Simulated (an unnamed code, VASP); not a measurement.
# ZrGa3: VASP beside the unnamed code

The input INCAR:

```
SYSTEM = ZrGa3
PREC     = Accurate       ! precision mode
ENCUT    = 520            ! plane-wave cutoff, eV
EDIFF    = 1E-6           ! SCF threshold, eV
ISMEAR   = -1             ! smearing method
SIGMA    = 0.03           ! smearing width, eV
LREAL    = .False.        ! projectors in reciprocal space
LASPH    = .True.         ! aspherical terms in the spheres
NELM     = 100            ! most SCF steps
ALGO     = Normal         ! electronic algorithm
ISIF     = 2              ! what is computed and relaxed
LWAVE    = .False.        ! write WAVECAR
LCHARG   = .True.         ! write CHGCAR
LELF     = .True.         ! ELF
LVHAR    = .True.       
NBANDS   = 34             ! bands
```

Contents of KPOINTS:

```
regular mesh
0
Gamma
  12 12 12
  0 0 0
```

File POSCAR:

```
ZrGa3
1.0
   -1.9855000000      1.9855000000      4.4517900000
    1.9855000000     -1.9855000000      4.4517900000
    1.9855000000      1.9855000000     -4.4517900000
Zr Ga
1 3
Direct
    0.0000000000      0.0000000000      0.0000000000
    0.5000000000      0.5000000000      0.0000000000
    0.7500000000      0.2500000000      0.5000000000
    0.2500000000      0.7500000000      0.5000000000
```

Input for the unnamed code:

```yaml
crystal:
  lattice:
    - [-1.9855, 1.9855, 4.45179]
    - [1.9855, -1.9855, 4.45179]
    - [1.9855, 1.9855, -4.45179]
  atoms:
    - { symbol: Zr, position: [0.0, 0.0, 0.0] }
    - { symbol: Ga, position: [0.5, 0.5, 0.0] }
    - { symbol: Ga, position: [0.75, 0.25, 0.5] }
    - { symbol: Ga, position: [0.25, 0.75, 0.5] }
kpoints:
  mp_grid: { grid: [12, 12, 12] }
  band_path:
    path:
      - [0.0, 0.0, 0.0]
      - [0.0, 0.0, 0.5]
      - [0.25, 0.25, 0.25]
      - [0.0, 0.5, 0.0]
      - [0.0, 0.0, 0.0]
      - [0.5, 0.5, -0.5]
      - [0.2997290832, 0.7002709168, -0.2997290832]
      - [-0.2997290832, 0.2997290832, 0.2997290832]
      - [0.0, 0.0, 0.0]
    npoints: 5
scf:
  occupations: { method: fermi_dirac, width: 0.03 }
hamiltonian:
  xc: lda
  pseudopotentials: { kind: all_electron, lapw: { basis_error: 0.001 } }
output:
  forces: true
  stress: true
  eigenvalues: true
```

Change from the starting cell: zz strain of +2 %.

Alike in both runs: task single point; functional LDA; k mesh 12 × 12 × 12; occupations fermi-dirac, width 0.03 eV; no spin polarisation.

```csv
,VASP,unnamed code
version,VASP 6.6.1,unnamed code
potentials or method,"VASP PAW LDA potentials, release 64 (Zr_sv, Ga_d), cutoff 520 eV","all-electron LAPW, scalar-relativistic"
```

The unnamed code gave:

* pressure (GPa): -7.1
* traceless stress, the component that is largest in VASP (GPa): 4.46

Q: Which values does VASP return?

A: Pressure (GPa): -6.9; traceless stress, the component that is largest in VASP (GPa): 4.43.

LDA's correlation is that of Perdew and Zunger in VASP and of Perdew and Wang (1992) in the unnamed code. The unnamed code ran all-electron here, and VASP with PAW potentials.

Time and hardware:

|  | VASP | unnamed code |
| --- | --- | --- |
| wall time | not given | 74 s |
| run on | 1 core | 1 thread |
| processor | Intel Xeon Platinum 8488C (Sapphire Rapids) | Intel Xeon 6975P-C (Granite Rapids) |
| launch command | `mpirun -np 1 vasp_std > vasp.out` | `dft run input.yaml --threads 1 --pin off --max-ram 4096MiB --backend cpu --events-out ev --progress --plain --runs-dir out` |

Each time is that of a single run on a host shared with other jobs, which can slow it. A run may also have computed things that aren't shown. The unnamed code was a development build.
